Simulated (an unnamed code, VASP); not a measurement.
## Co5W: VASP beside the unnamed code

Contents of INCAR:

```
  PREC = Accurate
  ENCUT = 600
  EDIFF = 1E-6
  ISMEAR = 0
  SIGMA = 0.1
  LREAL = F
  LASPH = T
  NELM = 200
  ALGO = Normal
  ISIF = 2
  LWAVE = F
  LCHARG = F
  ISPIN = 2
  MAGMOM = 3 3 3 3 3 0
  LORBIT = 11
  LMAXMIX = 4
  GGA = PE
  NBANDS = 42
  GGA_COMPAT = F
```

The input KPOINTS:

```
regular mesh
0
Gamma
  6 6 2
```

File POSCAR:

```
Co5W
1.0
    2.5414228400      0.0000000000      0.0000000000
    0.0000000000      2.5414228400      0.0000000000
    0.0000000000      0.0000000000     10.7823439400
Co W
5 1
Direct
    0.5000000000      0.5000000000      0.1666666700
    0.0000000000      0.0000000000      0.3333333300
    0.5000000000      0.5000000000      0.5000000000
    0.0000000000      0.0000000000      0.6666666700
    0.5000000000      0.5000000000      0.8333333300
    0.0000000000      0.0000000000      0.0000000000
```

Input for the unnamed code:

```yaml
crystal:
  lattice:
    - [2.54142284, 0.0, 0.0]
    - [0.0, 2.54142284, 0.0]
    - [0.0, 0.0, 10.78234394]
  atoms:
    - { symbol: Co, position: [0.5, 0.5, 0.16666667], spin: 3.0 }
    - { symbol: Co, position: [0.0, 0.0, 0.33333333], spin: 3.0 }
    - { symbol: Co, position: [0.5, 0.5, 0.5], spin: 3.0 }
    - { symbol: Co, position: [0.0, 0.0, 0.66666667], spin: 3.0 }
    - { symbol: Co, position: [0.5, 0.5, 0.83333333], spin: 3.0 }
    - { symbol: W, position: [0.0, 0.0, 0.0] }
basis:
  ecutwfc: 420
kpoints:
  mp_grid: { grid: [6, 6, 2] }
hamiltonian:
  xc: pbe
scf:
  occupations: { method: gaussian, width: 0.1 }
  lower_state_search: "off"
output:
  forces: true
  stress: true
  eigenvalues: true
  populations: true
magnetization:
  spin_polarized: true
```

Alike in both runs: task single point; functional PBE; k mesh 6 × 6 × 2; occupations gaussian, width 0.1 eV; collinear spin.

|  | VASP | unnamed code |
| --- | --- | --- |
| version | VASP 6.6.1 | unnamed code |
| potentials or method | VASP PAW PBE potentials, release 64 (Co, W_sv) | scalar-relativistic, plane waves, PAW |
| plane-wave cutoff (eV) | 600 | 420 |
| valence electrons in the cell | 59 | 99 |

The unnamed code gave:

| Item | Value |
| --- | --- |
| gap on the k mesh at the Fermi level (eV) | none |
| pressure (GPa) | 6.5 |
| traceless stress, the component that is largest in VASP (GPa) | -2.33 |
| rms of the force components (eV/Å) | 0.659 |
| net moment per atom (μB) | 1.06 |
| size of the moment on the site where the two differ most (μB) | 1.77 |

Q: Which values does VASP return?

A: gap on the k mesh at the Fermi level (eV): none; pressure (GPa): 6.6; traceless stress, the component that is largest in VASP (GPa): -2.58; rms of the force components (eV/Å): 0.665; net moment per atom (μB): 1.06; size of the moment on the site where the two differ most (μB): 1.72.

Site moments also hang on the region over which each program counts them. Atom by atom the forces differ by 0.006 eV/Å (rms over components). A gap of «none» marks a metal or a gap that the smearing closes. VASP's potentials hold 59 valence electrons a cell and the unnamed code's 99, so a difference there can come from the potentials and not from the codes.

The k mesh is coarse, so the values compare programs but aren't converged. Spin-orbit coupling is off throughout.

Cost of the runs:

- unnamed code: 53 s of wall time on 1 thread of an AMD EPYC (Zen 3), started by `dft run input.yaml --threads 1 --pin off --max-ram 2560MiB --backend cpu --events-out ev --progress --plain --runs-dir out`.

Each run was timed once on a shared host, so it is rough. A time includes anything else that the run computed. The unnamed code was a development build.
